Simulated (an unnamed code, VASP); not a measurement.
**Two plane-wave programs on GaN**

Contents of INCAR:

```
SYSTEM = GaN
ALGO = Normal
EDIFF = 1E-6
ENCUT = 520
GGA = PE
ISIF = 2
ISMEAR = 0
LASPH = .TRUE.
LCHARG = .FALSE.
LREAL = .FALSE.
LWAVE = .FALSE.
NBANDS = 46
NELM = 80
PREC = Accurate
SIGMA = 0.05
```

The input KPOINTS:

```
k-points
0
G
  8 8 3
  0 0 0
```

File POSCAR:

```
GaN
1.0
   -2.2742384928     -2.2742384928      0.0000000000
    2.2742384928     -2.2742384928      0.0000000000
    0.0000000000      0.0000000000      9.5969539710
Ga N
4 4
Direct
    0.5000000000      0.5000000000      0.1777312754
    0.0000000000      0.0000000000      0.4147063093
    0.5000000000      0.5000000000      0.6516813433
    0.0000000000      0.0000000000      0.8886563772
    0.5000000000      0.0000000000      0.2962187924
    0.0000000000      0.5000000000      0.5331938263
    0.5000000000      0.0000000000      0.7701688602
    0.0000000000      0.5000000000      0.0592437585
```

Input for the unnamed code:

```yaml
crystal:
  lattice:
    - [-2.2742384928, -2.2742384928, 0.0]
    - [2.2742384928, -2.2742384928, 0.0]
    - [0.0, 0.0, 9.596953971]
  atoms:
    - { symbol: Ga, position: [0.5, 0.5, 0.1777312754] }
    - { symbol: Ga, position: [0.0, 0.0, 0.4147063093] }
    - { symbol: Ga, position: [0.5, 0.5, 0.6516813433] }
    - { symbol: Ga, position: [0.0, 0.0, 0.8886563772] }
    - { symbol: "N", position: [0.5, 0.0, 0.2962187924] }
    - { symbol: "N", position: [0.0, 0.5, 0.5331938263] }
    - { symbol: "N", position: [0.5, 0.0, 0.7701688602] }
    - { symbol: "N", position: [0.0, 0.5, 0.0592437585] }
basis:
  ecutwfc: 420
kpoints:
  mp_grid: { grid: [8, 8, 3] }
hamiltonian:
  xc: pbe
scf:
  occupations: { method: gaussian, width: 0.05 }
output:
  forces: true
  stress: true
  eigenvalues: true
```

Alike in both runs: task single point; functional PBE; k mesh 8 × 8 × 3; occupations gaussian, width 0.05 eV; no spin polarisation.

|  | VASP | unnamed code |
| --- | --- | --- |
| version | VASP 6.6.1 | unnamed code |
| potentials or method | VASP PAW PBE potentials, release 64 (Ga_d, N), cutoff 520 eV | scalar-relativistic, plane waves, PAW |
| valence electrons in the cell | 72 | 72 |

```csv
,VASP,unnamed code,unnamed code less VASP
pressure (GPa),-5.0,-5.1,-0.15
"traceless stress, the component that is largest in VASP (GPa)",-6.52,-6.54,-0.017
rms of the force components (eV/Å),0.981,0.981,-0.0005
```

Atom by atom the forces differ by 0.004 eV/Å (rms over components).

Cost of the runs:

- unnamed code: 10 s of wall time on 2 threads of an Arm Neoverse V2, started by `dft run input.yaml --threads 2 --pin off --max-ram 5120MiB --backend cpu --events-out ev --progress --plain --runs-dir out`.

Each time is that of a single run on a shared host, so it is rough. A run may also have computed things that aren't shown. The unnamed code was a development build. These times show the scale of the cost.
